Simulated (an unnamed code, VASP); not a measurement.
## BAs in VASP and in the unnamed code

```
CELL_PARAMETERS angstrom
0.00000 2.38850 2.38850
2.38850 0.00000 2.38850
2.38850 2.38850 0.00000
ATOMIC_POSITIONS crystal
B 0.00000 0.00000 0.00000
As 0.75000 0.75000 0.75000
```

Alike in both runs: task relaxation of cell and atoms; functional r2SCAN; dispersion D4; k mesh 6 × 6 × 6; no spin polarisation.

|  | VASP | unnamed code |
| --- | --- | --- |
| version | VASP 6.6.1 | unnamed code |
| potentials or method | VASP PAW PBE potentials, release 64 (B, As), cutoff 550 eV | plane waves, PAW |
| occupations | gaussian, width 0.01 eV | fixed |
| valence electrons in the cell | 8 | 18 |

The unnamed code gave:

```
relaxed volume (Å³/atom)                                                      : 13.54
relaxed length of the cell vector where the two differ most in proportion (Å) : 3.371
```

Task: Which values does VASP return?

Result: Relaxed volume (Å³/atom): 13.56; relaxed length of the cell vector where the two differ most in proportion (Å): 3.373.

VASP's potentials were made for PBE, not for r2SCAN. VASP's potentials hold 8 valence electrons a cell and the unnamed code's 18, so a difference there can come from the potentials and not from the codes.
